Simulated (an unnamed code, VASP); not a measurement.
## Two plane-wave programs on KTaO3

File POSCAR:

```
KTaO3
1.0
    3.9901309586      0.0000000000      0.0000000000
    0.0000000000      3.9901309586      0.0000000000
    0.0000000000      0.0000000000      3.9901309586
K Ta O
1 1 3
Direct
    0.5000000000      0.5000000000      0.5000000000
    0.0000000000      0.0000000000      0.0000000000
    0.5000000000      0.0000000000      0.0000000000
    0.0000000000      0.5000000000      0.0000000000
    0.0000000000      0.0000000000      0.5000000000
```

Contents of INCAR.step1:

```
PREC     = Accurate       # precision mode
ENCUT    = 520            # plane-wave cutoff, eV
EDIFF    = 1E-5           # SCF threshold, eV
ISMEAR   = 0              # smearing method
SIGMA    = 0.01           # smearing width, eV
LREAL    = F              # projectors in reciprocal space
LASPH    = T              # aspherical terms in the spheres
NELM     = 100            # most SCF steps
ALGO     = Normal         # electronic algorithm
ISIF     = 2              # what is computed and relaxed
LWAVE    = T              # write WAVECAR
NBANDS   = 27             # bands
GGA      = PE             # functional
KPAR     = 2
```

Contents of INCAR.step2:

```
PREC     = Accurate       # precision mode
ENCUT    = 520            # plane-wave cutoff, eV
EDIFF    = 1E-7           # SCF threshold, eV
ISMEAR   = 0              # smearing method
SIGMA    = 0.01           # smearing width, eV
LREAL    = F              # projectors in reciprocal space
LASPH    = T              # aspherical terms in the spheres
NELM     = 100            # most SCF steps
ALGO     = Normal         # electronic algorithm
ISIF     = 2              # what is computed and relaxed
LWAVE    = F              # write WAVECAR
LCHARG   = T              # write CHGCAR
GGA      = PE             # functional
LHFCALC  = T              # exact exchange
HFSCREEN = 0.2079         # screening, 1/A
PRECFOCK = Fast         
LVHAR    = T            
NBANDS   = 27             # bands
ISTART   = 1            
KPAR     = 2
```

File KPOINTS:

```
regular mesh
0
Gamma
  4 4 4
```

Input for the unnamed code:

```yaml
crystal:
  lattice:
    - [3.9901309586, 0.0, 0.0]
    - [0.0, 3.9901309586, 0.0]
    - [0.0, 0.0, 3.9901309586]
  atoms:
    - { symbol: K, position: [0.5, 0.5, 0.5] }
    - { symbol: Ta, position: [0.0, 0.0, 0.0] }
    - { symbol: O, position: [0.5, 0.0, 0.0] }
    - { symbol: O, position: [0.0, 0.5, 0.0] }
    - { symbol: O, position: [0.0, 0.0, 0.5] }
kpoints:
  mp_grid: { grid: [4, 4, 4] }
  band_path:
    path: [[0.0, 0.0, 0.0], [0.0, 0.5, 0.0], [0.5, 0.5, 0.0], [0.5, 0.5, 0.5]]
    npoints: 1
hamiltonian:
  xc: hse06
scf:
  occupations: { method: fixed }
  n_extra_bands: 5
output:
  forces: true
  stress: true
  eigenvalues: true
```

Alike in both runs: task single point; functional HSE06; k mesh 4 × 4 × 4; no spin polarisation.

```csv
,VASP,unnamed code
version,VASP 6.6.1,unnamed code
potentials or method,"VASP PAW PBE potentials, release 64 (K_sv, Ta_pv, O)","plane waves, PAW"
plane-wave cutoff (eV),520,420
occupations,"gaussian, width 0.01 eV",fixed
valence electrons in the cell,38,40
```

The unnamed code gave:

```
gap on the k mesh at the Fermi level (eV) : 3.57
pressure (GPa)                            : -0.6
```

Problem. Estimate VASP's values.

Solution. gap on the k mesh at the Fermi level (eV): 3.48; pressure (GPa): -0.3.

VASP's potentials hold 38 valence electrons a cell and the unnamed code's 40, so a difference there can come from the potentials and not from the codes. The unnamed code's warnings: stress exchange threshold loose, stress scf threshold loose.

Spin-orbit coupling is off throughout.

Cost of the runs:

|  | unnamed code | VASP |
| --- | --- | --- |
| wall time | 19 s | not given |
| run on | 4 threads | 2 cores (one MPI rank each) |
| processor | Arm Neoverse V1 | Intel Xeon Platinum 8259CL (Skylake/Cascade Lake) |
| launch command | `dft run input.yaml --threads 4 --pin off --max-ram 4608MiB --backend cpu --events-out ev --progress --plain --runs-dir out` | `mpirun -np 2 vasp_std > vasp.out` |

Each time is that of a single run on a host shared with other jobs, which can slow it. A run may also have computed things that aren't shown. The unnamed code was a development build. These times show the scale of the cost.
